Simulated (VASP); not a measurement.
# MoSeS (v_r1.pb) in VASP: single point with PBEsol+D3(BJ)

Aim: the single point of MoSeS (v_r1.pb) with PBEsol+D3(BJ).

All numbers are computed with VASP 6.6.1; they aren't measurements. Logs are shortened: lines on timing, memory, paths and dates and some standing lists are left out, and cuts for length are marked.

## Step 1: The cell of the first run

The cell holds a slab with vacuum, 3 atoms: a = 3.176 Å, b = 3.176 Å, c = 25.130 Å, α = 90.00°, β = 90.00°, γ = 120.00°.

## Step 2: Single point, PBEsol+D3(BJ)

INCAR

```
PREC = Accurate
ENCUT = 400
EDIFF = 1E-6
ISMEAR = 0
SIGMA = 0.04
LREAL = False
LASPH = True
NELM = 120
ALGO = Normal
ISIF = 2
LWAVE = False
LCHARG = True
LDIPOL = True
IDIPOL = 3
DIPOL = 0.5 0.5 0.641
GGA = PS
IVDW = 12
LELF = True
LVHAR = True
LVACPOTAV = True
NBANDS = 20
GGA_COMPAT = False
NELMDL = -8
```

KPOINTS

```
Automatic mesh
0
Gamma
  12 12 1
```

POSCAR

```
MoSeS
1.0
    3.1756117383      0.0000000000      0.0000000000
   -1.5878058692      2.7501604379      0.0000000000
    0.0000000000      0.0000000000     25.1298154914
S Mo Se
1 1 1
Direct
    0.3333333333      0.6666666667      0.5772575089
    0.6666666667      0.3333333333      0.6394608217
    0.3333333333      0.6666666667      0.7073794054
```

Potentials or basis: VASP PAW PBE potentials, release 64 (S, Mo_sv, Se).

Launch:

```console
cat potpaw_PBE.64/S/POTCAR potpaw_PBE.64/Mo_sv/POTCAR potpaw_PBE.64/Se/POTCAR > POTCAR
mpirun -np 1 vasp_std > vasp.out
```

OUTCAR:

```text
PREC = Accurate
   ENCUT = 400
   EDIFF = 1E-6
   ISMEAR = 0
   LREAL = False
   LASPH = True
   NELM = 120
   ISIF = 2
   GGA = PS
   IVDW = 12
   NELMDL = -8
 IVDW          = 12

 ion  position               nearest neighbor table
   1  0.333  0.667  0.577-   2 2.41   2 2.41   2 2.41
   2  0.667  0.333  0.639-   1 2.41   1 2.41   1 2.41   3 2.50   3 2.50   3 2.50
   3  0.333  0.667  0.707-   2 2.50   2 2.50   2 2.50

  LATTYP: Found a hexagonal cell.
 ALAT       =     3.1756117383
 C/A-ratio  =     7.9133778189

  Lattice vectors:

 A1 = (   3.1756117383,   0.0000000000,   0.0000000000)
 A2 = (  -1.5878058692,   2.7501604379,   0.0000000000)
 A3 = (   0.0000000000,   0.0000000000,  25.1298154914)

Analysis of symmetry for initial positions (statically):
=====================================================================
 Subroutine PRICEL returns:
 Original cell was already a primitive cell.

 Routine SETGRP: Setting up the symmetry group for a
 hexagonal supercell.

 Subroutine GETGRP returns: Found  6 space group operations
 (whereof  6 operations were pure point group operations)
 out of a pool of 24 trial point group operations.

The static configuration has the point symmetry C_3v.

Analysis of symmetry for dynamics (positions and initial velocities):
=====================================================================
 Subroutine PRICEL returns:
 Original cell was already a primitive cell.

 Routine SETGRP: Setting up the symmetry group for a
 hexagonal supercell.

 Subroutine GETGRP returns: Found  6 space group operations
 (whereof  6 operations were pure point group operations)
 out of a pool of 24 trial point group operations.

The dynamic configuration has the point symmetry C_3v.

 Subroutine INISYM returns: Found  6 space group operations
 (whereof  6 operations are pure point group operations),
 and found     1 'primitive' translations

----------------------------------------------------------------------------------------

                                     Primitive cell

  volume of cell :     219.4698

  direct lattice vectors                    reciprocal lattice vectors
     3.175611738  0.000000000  0.000000000     0.314899957  0.181807575  0.000000000
    -1.587805869  2.750160438  0.000000000     0.000000000  0.363615150  0.000000000
     0.000000000  0.000000000 25.129815491     0.000000000  0.000000000  0.039793368

  length of vectors
     3.175611738  3.175611738 25.129815491     0.363615150  0.363615150  0.039793368

  position of ions in fractional coordinates (direct lattice)
     0.333333333  0.666666667  0.577257509
     0.666666667  0.333333333  0.639460822
     0.333333333  0.666666667  0.707379405

  ion indices of the primitive-cell ions
   primitive index   ion index
                 1           1
                 2           2
                 3           3

----------------------------------------------------------------------------------------

 KPOINTS: Automatic mesh

Automatic generation of k-mesh.
 Grid dimensions read from file:
 generate k-points for:   12   12    1

 Generating k-lattice:

  Cartesian coordinates                     Fractional coordinates (reciprocal lattice)
     0.026241663  0.015150631  0.000000000     0.083333333 -0.000000000  0.000000000
     0.000000000  0.030301262  0.000000000     0.000000000  0.083333333  0.000000000
     0.000000000  0.000000000  0.039793368     0.000000000  0.000000000  1.000000000

  Length of vectors
     0.030301262  0.030301262  0.039793368

  Shift w.r.t. Gamma in fractional coordinates (k-lattice)
     0.000000000  0.000000000  0.000000000

 Subroutine IBZKPT returns following result:
 ===========================================

 Found     19 irreducible k-points:

 Following reciprocal coordinates:
            Coordinates               Weight
  0.000000  0.000000  0.000000      1.000000
  0.083333  0.000000  0.000000      6.000000
  0.166667  0.000000  0.000000      6.000000
  0.250000  0.000000  0.000000      6.000000
  0.333333 -0.000000  0.000000      6.000000
  0.416667  0.000000  0.000000      6.000000
[... 11 lines left out ...]
  0.333333  0.250000  0.000000     12.000000
  0.333333  0.333333  0.000000      2.000000
   k-points           NKPTS =     19   k-points in BZ     NKDIM =     19   number of bands    NBANDS=     20
   number of dos      NEDOS =    301   number of ions     NIONS =      3
   total plane-waves  NPLWV =  96768
   dimension x,y,z NGX =    24 NGY =   24 NGZ =  168
   dimension x,y,z NGXF=    48 NGYF=   48 NGZF=  336
   ions per type =               1   1   1
   NGX,Y,Z   is equivalent  to a cutoff of  12.56, 12.56, 11.11 a.u.
   NGXF,Y,Z  is equivalent  to a cutoff of  25.13, 25.13, 22.23 a.u.
 SYSTEM =  unknown system
   PREC   = accura    normal or accurate (medium, high low for compatibility)
   ISTART =      0    job   : 0-new  1-cont  2-samecut
   ICHARG =      2    charge: 1-file 2-atom 10-const
   ISPIN  =      1    spin polarized calculation?
   LNONCOLLINEAR =      F non collinear calculations
   LSORBIT =      F    spin-orbit coupling
   LASPH  =      T    aspherical Exc in radial PAW
   ENCUT  =  400.0 eV  29.40 Ry    5.42 a.u.   5.18  5.18 40.98*2*pi/ulx,y,z
   NELM   =    120;   NELMIN=  2; NELMDL= -8     # of ELM steps
   EDIFF  = 0.1E-05   stopping-criterion for ELM
   LREAL  =      F    real-space projection
   EDIFFG = 0.1E-04   stopping-criterion for IOM
   NSW    =      0    number of steps for IOM
   IBRION =     -1    ionic relax: 0-MD 1-quasi-New 2-CG
   NFREE  =      0    steps in history (QN), initial steepest desc. (CG)
   ISIF   =      2    stress and relaxation
   ISYM   =      2    0-nonsym 1-usesym 2-fastsym
   POTIM  = 0.5000    time-step for ionic-motion
   TEBEG  =    0.0;   TEEND  =   0.0 temperature during run
   PSTRESS=    0.0 pullay stress
   NELECT =      26.0000    total number of electrons
   NUPDOWN=      -1.0000    fix difference up-down
   EMIN   =  10.00;   EMAX   =-10.00  energy-range for DOS
   EFERMI =   0.00;   METHOD = LEGACY
   ISMEAR =     0;   SIGMA  =   0.04  broadening in eV -4-tet -1-fermi 0-gaus
   EFERMI_NEDOS =   21; number of points for ismear=-14 and -15
   IALGO  =     38    algorithm
   IMIX   =      4    mixing-type and parameters
     AMIX     =   0.40;   BMIX     =  1.00
     AMIX_MAG =   1.60;   BMIX_MAG =  1.00
  volume/ion in A,a.u.               =      73.16       493.69
  Fermi-wavevector in a.u.,A,eV,Ry     =   0.804034  1.519404  8.795766  0.646471
  Thomas-Fermi vector in A             =   1.912014
   LORBIT       =      0    0 simple, 1 ext, 2 COOP (PROOUT), +10 PAW based schemes
   GGA     = PS    functional components
   LHFCALC =     F    Hartree Fock is set to
   AEXX    =    0.0000 exact exchange contribution
   IVDW    =    12    specifies the selected vdW correction
   LEPSILON=     F    determine dielectric tensor
   LRPA    =     F    only Hartree local field effects (RPA)
 non-spin polarized calculation
 Gauss-broadening in eV      SIGMA  =   0.04
  energy-cutoff  :      400.00
  volume of cell :      219.47
 maximum number of plane-waves:      4018
 NGX is ok and might be reduce to    24
   NGX = 11   NGY = 11   NGZ = 81

 dipolmoment           0.000000      0.000000      0.000018 electrons x Angstroem

 number of electron      25.9999998 magnetization

 dipolmoment           0.000000      0.000000     -0.033273 electrons x Angstroem

 Free energy of the ion-electron system (eV)
  ---------------------------------------------------
  ext. energy  EPLUGINS =         0.00000000
  ---------------------------------------------------
  free energy    TOTEN  =       -22.46595366 eV

  energy without entropy =      -22.46595366  energy(sigma->0) =      -22.46595366

 E-fermi :  -2.1576     XC(G=0):  -3.1932

 val. band max:       -2.5038455921   @ k =   0.3333   0.3333   0.0000
 cond. band min:      -0.8374325585   @ k =   0.1667   0.1667   0.0000
 fundamental gap:      1.6664130336
 Fermi energy:        -2.1575817233

 k-point     1 :       0.0000    0.0000    0.0000
  band No.  band energies     occupation
      1     -63.1736      2.00000
      2     -37.4064      2.00000
      3     -37.1278      2.00000
      4     -37.1278      2.00000
      5     -16.9597      2.00000
      6     -15.6060      2.00000
[... 12 lines left out ...]
     19       3.0847      0.00000
     20       3.1115      0.00000

 k-point     2 :       0.0833    0.0000    0.0000
  band No.  band energies     occupation
      1     -63.1710      2.00000
      2     -37.4011      2.00000
      3     -37.1540      2.00000
      4     -37.1337      2.00000
      5     -16.8524      2.00000
      6     -15.5500      2.00000
[... 12 lines left out ...]
     19       3.2402      0.00000
     20       3.2710      0.00000

 k-point     3 :       0.1667    0.0000    0.0000
  band No.  band energies     occupation
      1     -63.1638      2.00000
      2     -37.3866      2.00000
      3     -37.2253      2.00000
      4     -37.1499      2.00000
      5     -16.5451      2.00000
      6     -15.3901      2.00000
[... 12 lines left out ...]
     19       3.6465      0.00000
     20       3.6901      0.00000

 k-point     4 :       0.2500    0.0000    0.0000
  band No.  band energies     occupation
      1     -63.1540      2.00000
      2     -37.3667      2.00000
      3     -37.3217      2.00000
      4     -37.1722      2.00000
      5     -16.0829      2.00000
      6     -15.1520      2.00000
[... 314 lines left out ...]
 k-point    18 :       0.3333    0.2500    0.0000
  band No.  band energies     occupation
      1     -63.1308      2.00000
      2     -37.4439      2.00000
      3     -37.3274      2.00000
      4     -37.3194      2.00000
      5     -14.7212      2.00000
      6     -14.3993      2.00000
[... 12 lines left out ...]
     19       5.4380      0.00000
     20       6.5277      0.00000

 k-point    19 :       0.3333    0.3333    0.0000
  band No.  band energies     occupation
      1     -63.1295      2.00000
      2     -37.4144      2.00000
      3     -37.3728      2.00000
      4     -37.3167      2.00000
      5     -14.6371      2.00000
      6     -14.3382      2.00000
[... 12 lines left out ...]
     19       4.6078      0.00000
     20       6.8960      0.00000

------------------------ aborting loop because EDIFF is reached ----------------------------------------

 Edisp (eV)   -0.80924

 E8    (eV) :    -0.5420

  FORCE on cell =-STRESS in cart. coord.  units (eV):
  Direction    XX          YY          ZZ          XY          YZ          ZX
  --------------------------------------------------------------------------------------
  -------------------------------------------------------------------------------------
  Total      -0.38807    -0.38807    -1.02027     0.00000    -0.00000     0.00000
  in kB      -2.83298    -2.83298    -7.44821     0.00000    -0.00000     0.00000
  external pressure =       -4.37 kB  Pullay stress =        0.00 kB

 VOLUME and BASIS-vectors are now :
 -----------------------------------------------------------------------------
  energy-cutoff  :      400.00
  volume of cell :      219.47
      direct lattice vectors                 reciprocal lattice vectors
     3.175611738  0.000000000  0.000000000     0.314899957  0.181807575  0.000000000
    -1.587805869  2.750160438  0.000000000     0.000000000  0.363615150  0.000000000
     0.000000000  0.000000000 25.129815491     0.000000000  0.000000000  0.039793368

 POSITION                                       TOTAL-FORCE (eV/Angst)
 -----------------------------------------------------------------------------------
     -0.00000      1.83344     14.50637        -0.000000      0.000000      0.530860
      1.58781      0.91672     16.06953         0.000000     -0.000000     -0.487770
     -0.00000      1.83344     17.77631        -0.000000      0.000000     -0.043090
 -----------------------------------------------------------------------------------
    total drift:                               -0.000000      0.000000     -0.000029

  FREE ENERGIE OF THE ION-ELECTRON SYSTEM (eV)
  ---------------------------------------------------
  free  energy   TOTEN  =       -23.2751975832 eV

  energy  without entropy=      -23.2751975832  energy(sigma->0) =      -23.27519758

 vacuum level on the upper side and lower side of the slab         2.751         3.440
```

It took 2.8 min on 1 thread of Intel Xeon 8259CL, shared host; peak memory 0.31 GiB.

What came out:

- Free energy: -23.2752 eV
- Largest force: 0.531 eV/Å
- Band gap on the k mesh: 1.67 eV, indirect (least direct gap 1.82 eV)
- Dispersion energy per atom: -0.270 eV

Forces on the atoms (eV/Å):
```
S    0.000  0.000  0.531
Mo   0.000  0.000 -0.488
Se   0.000  0.000 -0.043
```

Levels at points of the mesh, in eV from the valence-band top:
```csv
k point,band 11,band 12,band 13,band 14,band 15,band 16
"(0.00, 0.00, 0.00)",-1.08,-1.08,-0.29,2.93,2.93,3.37
"(0.50, 0.00, 0.00)",-2.06,-0.71,-0.58,2.33,2.67,3.76
```

Caveat: the PAW data sets were made with another functional, which shifts forces and pressure a little.
